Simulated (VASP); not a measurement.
Here is a VASP 6.6.1 calculation.

INCAR

```
PREC = Accurate
ENCUT = 410
EDIFF = 1E-6
ISMEAR = 0
SIGMA = 0.1
LREAL = F
LASPH = T
NELM = 200
ALGO = Normal
ISIF = 2
LWAVE = F
LCHARG = T
ISPIN = 2
MAGMOM = 0 0 2
LORBIT = 11
LDIPOL = T
IDIPOL = 3
DIPOL = 0.5 0.5 0.297
GGA = PE
IVDW = 12
LELF = T
LVHAR = T
LVACPOTAV = T
NBANDS = 27
GGA_COMPAT = F
NELMDL = -8
```

Contents of KPOINTS:

```
Automatic mesh
0
Gamma
  9 9 1
```

The input POSCAR:

```
SiGe2
1.0
    4.0226895335      0.0000000000      0.0000000000
   -2.0113447668      3.4837513276      0.0000000000
    0.0000000000      0.0000000000     17.7842610211
Ge Si
2 1
Direct
    0.3333333333      0.6666666667      0.2633936274
    0.6666666667      0.3333333333      0.2249179764
    0.5555555556      0.7777777778      0.4039673626
```

Potentials or basis: VASP PAW PBE potentials, release 64 (Ge_d, Si).

Command:

```sh
$ cat potpaw_PBE.64/Ge_d/POTCAR potpaw_PBE.64/Si/POTCAR > POTCAR
$ mpirun -np 1 vasp_std > vasp.out
```

(1) Estimate the band gap on the k mesh.

(2) What does it give for the largest force?

(3) What does it give for the net moment?

(4) Predict the dispersion energy per atom.

Results:

(1) zero (filled and empty bands overlap).

(2) 1.392 eV/Å.

(3) 0.00 μB per cell.

(4) -0.205 eV.

Run time: the PBE+D3(BJ) single point behind this (3 atoms in its input) needed 12 min on one MPI rank of virtual AMD Turin. The host was shared with other jobs.
